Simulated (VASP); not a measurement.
# Cr in VASP: a series of runs, part 2 of 2

VASP 6.6.1. The steps go on from the part before.

## Step 4: Single point, PBEsol (strain +0.025 along x and y, +0.025 along z)

Contents of INCAR:

```
  PREC = Accurate
  ENCUT = 520
  EDIFF = 1E-6
  ISMEAR = 0
  SIGMA = 0.15
  LREAL = False
  LASPH = True
  NELM = 100
  ALGO = Normal
  ISIF = 2
  LWAVE = False
  LCHARG = False
  GGA = PS
  NBANDS = 12
```

Contents of KPOINTS:

```
regular mesh
0
Gamma
  24 24 24
```

Contents of POSCAR:

```
Cr
1.0
   -1.4779987500      1.4779987500      1.4779987500
    1.4779987500     -1.4779987500      1.4779987500
    1.4779987500      1.4779987500     -1.4779987500
Cr
1
Direct
    0.0000000000      0.0000000000      0.0000000000
```

Potentials or basis: VASP PAW PBE potentials, release 64 (Cr_pv).

Command:

```console
cat potpaw_PBE.64/Cr_pv/POTCAR > POTCAR
mpirun -np 1 vasp_std > vasp.out
```

OUTCAR:

```text
PREC = Accurate
   ENCUT = 520
   EDIFF = 1E-6
   ISMEAR = 0
   LREAL = False
   LASPH = True
   NELM = 100
   ISIF = 2
   GGA = PS

 ion  position               nearest neighbor table
   1  0.000  0.000  0.000-

  LATTYP: Found a body centered cubic cell.
 ALAT       =     2.9559975000

  Lattice vectors:

 A1 = (  -1.4779987500,   1.4779987500,   1.4779987500)
 A2 = (   1.4779987500,  -1.4779987500,   1.4779987500)
 A3 = (   1.4779987500,   1.4779987500,  -1.4779987500)

Analysis of symmetry for initial positions (statically):
=====================================================================
 Subroutine PRICEL returns:
 Original cell was already a primitive cell.

 Routine SETGRP: Setting up the symmetry group for a
 body centered cubic supercell.

 Subroutine GETGRP returns: Found 48 space group operations
[... 9 lines left out ...]

 Routine SETGRP: Setting up the symmetry group for a
 body centered cubic supercell.

 Subroutine GETGRP returns: Found 48 space group operations
[... 11 lines left out ...]
                                     Primitive cell

  volume of cell :      12.9146

[... 135 lines left out ...]

 val. band max:        9.3114737300   @ k =  -0.2917   0.2917   0.2917
 cond. band min:       9.3146280243   @ k =   0.4167   0.0833   0.0417
 fundamental gap:      0.0031542943
 Fermi energy:         9.3121125117

 k-point     1 :       0.0000    0.0000    0.0000
  band No.  band energies     occupation
      1     -33.4118      2.00000
      2     -33.4118      2.00000
      3     -33.4118      2.00000
      4       1.8514      2.00000
      5       8.5310      2.00000
      6       8.5310      2.00000
      7       8.5310      2.00000
      8      10.2750      0.00000
      9      10.2750      0.00000
     10      16.3388      0.00000
     11      30.7324      0.00000
     12      30.7324      0.00000
[... 331 lines left out ...]
 k-point    24 :       0.4583    0.0417    0.0000
  band No.  band energies     occupation
      1     -34.0525      2.00000
      2     -33.6224      2.00000
      3     -33.4190      2.00000
      4       5.4258      2.00000
      5       7.2195      2.00000
      6       9.8379      0.00000
      7      10.2610      0.00000
      8      10.7108      0.00000
      9      11.8926      0.00000
     10      16.3335      0.00000
     11      18.0443      0.00000
     12      25.4898      0.00000

 [... further k-points ...]
[... 5 lines left out ...]
  --------------------------------------------------------------------------------------
  -------------------------------------------------------------------------------------
  Total       -2.4703210     -2.4703210     -2.4703210     -0.0000000     -0.0000000      0.0000000
  in kB     -306.4656358   -306.4656358   -306.4656358     -0.0000000     -0.0000000      0.0000000
  external PRESSURE =    -306.4656358 kB  Pullay stress =       0.0000000 kB

 VOLUME and BASIS-vectors are now :
 -----------------------------------------------------------------------------
  energy-cutoff  :      520.00
  volume of cell :       12.91
      direct lattice vectors                 reciprocal lattice vectors
    -1.477998750  1.477998750  1.477998750     0.000000000  0.338295279  0.338295279
     1.477998750 -1.477998750  1.477998750     0.338295279  0.000000000  0.338295279
     1.477998750  1.477998750 -1.477998750     0.338295279  0.338295279  0.000000000

 POSITION                                       TOTAL-FORCE (eV/Angst)
 -----------------------------------------------------------------------------------
      0.00000      0.00000      0.00000         0.000000      0.000000      0.000000
 -----------------------------------------------------------------------------------
    total drift:                                0.000000     -0.000000      0.000000

  FREE ENERGIE OF THE ION-ELECTRON SYSTEM (eV)
  ---------------------------------------------------
  free  energy   TOTEN  =       -10.0522527110 eV

  energy  without entropy=      -10.0442423291  energy(sigma->0) =      -10.04824752
```

stdout:

```text
POSCAR found type information on POSCAR Cr
 POSCAR found :  1 types and       1 ions
 scaLAPACK will be used
 -----------------------------------------------------------------------------
|                                                                             |
|                                                                             |
|     You enforced a specific xc type in the INCAR file but a different       |
|     I HOPE YOU KNOW WHAT YOU ARE DOING!                                     |
|                                                                             |
 -----------------------------------------------------------------------------

 LDA part: xc-table for (Slater+PW92), standard interpolation
 POSCAR, INCAR and KPOINTS ok, starting setup
 FFT: planning ... GRIDC
 FFT: planning ... GRID_SOFT
 FFT: planning ... GRID
 WAVECAR not read
 entering main loop
```

Run time: 65 s. Hardware: 1 thread of Intel Xeon Platinum 8375C at 2.90GHz (Ice Lake), shared host; peak memory 0.17 GiB.

Results:

| Quantity | Value |
| --- | --- |
| Free energy | -10.0523 eV |
| Pressure | -30.6 GPa |
| Band gap on the k mesh | zero (band 6 reaches 11.41 eV, above the bottom of band 7 at 8.53 eV) |

Caveat: the cell differs from its parent crystal (strain +0.025 along x and y, +0.025 along z); the PAW data sets were made with another functional, which shifts forces and pressure a little; the run has no spin polarisation.

## Step 5: Single point, PBEsol (strain +0.050 along x and y, +0.050 along z)

Contents of INCAR:

```
SYSTEM = Cr
ALGO     = Fast           ! electronic algorithm
EDIFF    = 1E-7           ! SCF threshold, eV
ENCUT    = 520            ! plane-wave cutoff, eV
GGA      = PS             ! functional
ISIF     = 2              ! what is computed and relaxed
ISMEAR   = 0              ! smearing method
LASPH    = .TRUE.         ! aspherical terms in the spheres
LCHARG   = .FALSE.        ! write CHGCAR
LREAL    = .FALSE.        ! projectors in reciprocal space
LWAVE    = .FALSE.        ! write WAVECAR
NBANDS   = 12             ! bands
NELM     = 80             ! most SCF steps
PREC     = Accurate       ! precision mode
SIGMA    = 0.15           ! smearing width, eV
```

Contents of KPOINTS:

```
k-points
0
G
  24 24 24
  0 0 0
```

Contents of POSCAR:

```
Cr
1.0
   -1.5140475000      1.5140475000      1.5140475000
    1.5140475000     -1.5140475000      1.5140475000
    1.5140475000      1.5140475000     -1.5140475000
Cr
1
Direct
    0.0000000000      0.0000000000      0.0000000000
```

Command:

```console
cat potpaw_PBE.64/Cr_pv/POTCAR > POTCAR
mpirun -np 1 vasp_std > vasp.out
```

Run time: 84 s. Hardware: 1 thread of Intel Xeon Platinum 8375C at 2.90GHz (Ice Lake), shared host; peak memory 0.17 GiB.

The run converged. Its results:

```
Free energy            : -9.8406 eV
Pressure               : -38.8 GPa
Band gap on the k mesh : zero (band 6 reaches 10.31 eV, above the bottom of band 7 at 7.70 eV)
```

Levels at points of the mesh, in eV from the Fermi level:
```
           k point  band 4  band 5  band 6  band 7  band 8  band 9
(0.00, 0.00, 0.00)   -7.17   -0.70   -0.70   -0.70    0.88    0.88
(0.50, 0.00, 0.00)   -3.61   -1.90    0.78    0.86    1.12    2.20
(0.50, 0.50, 0.50)   -3.33   -3.33    1.90    1.90    1.90    7.01
```

Caveat: the cell differs from its parent crystal (strain +0.050 along x and y, +0.050 along z); the PAW data sets were made with another functional, which shifts forces and pressure a little; the run has no spin polarisation. Spin polarisation is off, so any magnetic state and its effect on volume and gap are missing.

## Step 6: Single point, PBEsol (strain +0.000 along x and y, -0.050 along z)

Contents of INCAR:

```
SYSTEM = Cr
PREC = Accurate
ENCUT = 520
EDIFF = 1E-6
ISMEAR = 0
SIGMA = 0.15
LREAL = .FALSE.
LASPH = .TRUE.
NELM = 100
ALGO = Fast
ISIF = 2
LWAVE = .FALSE.
LCHARG = .FALSE.
GGA = PS
NBANDS = 12
```

Contents of KPOINTS:

```
regular mesh
0
G
  24 24 24
  0 0 0
```

Contents of POSCAR:

```
Cr
1.0
   -1.4419500000      1.4419500000      1.3698525000
    1.4419500000     -1.4419500000      1.3698525000
    1.4419500000      1.4419500000     -1.3698525000
Cr
1
Direct
    0.0000000000      0.0000000000      0.0000000000
```

Potentials or basis: VASP PAW PBE potentials, release 64 (Cr_pv).

Command:

```console
cat potpaw_PBE.64/Cr_pv/POTCAR > POTCAR
mpirun -np 1 vasp_std > vasp.out
```

Run time: 2.3 min. Hardware: 1 thread of Intel Xeon Platinum 8375C at 2.90GHz (Ice Lake), shared host; peak memory 0.24 GiB.

Results (log left out):

```yaml
Free_energy: -10.2186 eV
Pressure: -5.8 GPa
Band_gap_on_the_k_mesh: zero (band 6 reaches 13.51 eV, above the bottom of band 7 at 10.17 eV)
```

Stress tensor (GPa, compression positive):
```
-12.16   0.00   0.00
  0.00 -12.16   0.00
  0.00   0.00   6.80
```

Levels at points of the mesh, in eV from the Fermi level:
```csv
k point,band 4,band 5,band 6,band 7,band 8,band 9
"(0.00, 0.00, 0.00)",-7.94,-1.22,-0.77,-0.77,0.87,1.34
"(0.50, 0.00, 0.00)",-4.55,-2.68,1.15,1.31,1.70,2.92
"(0.50, 0.50, 0.00)",-4.49,-2.16,0.82,0.82,1.33,2.87
"(0.50, 0.50, 0.50)",-4.52,-4.35,2.48,2.48,2.58,7.09
```

Caveat: the cell differs from its parent crystal (strain +0.000 along x and y, -0.050 along z); the PAW data sets were made with another functional, which shifts forces and pressure a little; the run has no spin polarisation.

## Step 7: The runs side by side

```csv
cell,gap on the mesh (eV),pressure (GPa)
"a = 2.373 Å, angles 109.5°, 1 atom",none,26.4
"a = 2.435 Å, angles 109.5°, 1 atom",none,0.2
"a = 2.560 Å, angles 109.5°, 1 atom",none,-30.6
"a = 2.622 Å, angles 109.5°, 1 atom",none,-38.8
"a = 2.457 Å, angles 108.1, 108.1, 112.2°, 1 atom",none,-5.8
```

Alike in all rows: task single point; level PBEsol; potentials or basis VASP PAW PBE potentials, release 64 (Cr_pv); no spin polarisation; k mesh 24 × 24 × 24; cutoff (eV) 520; smearing gaussian 0.15 eV.

Caveats: the PAW data sets were made with another functional, which shifts forces and pressure a little; the run has no spin polarisation.

Absolute energies hang on the potentials; compare differences alone.
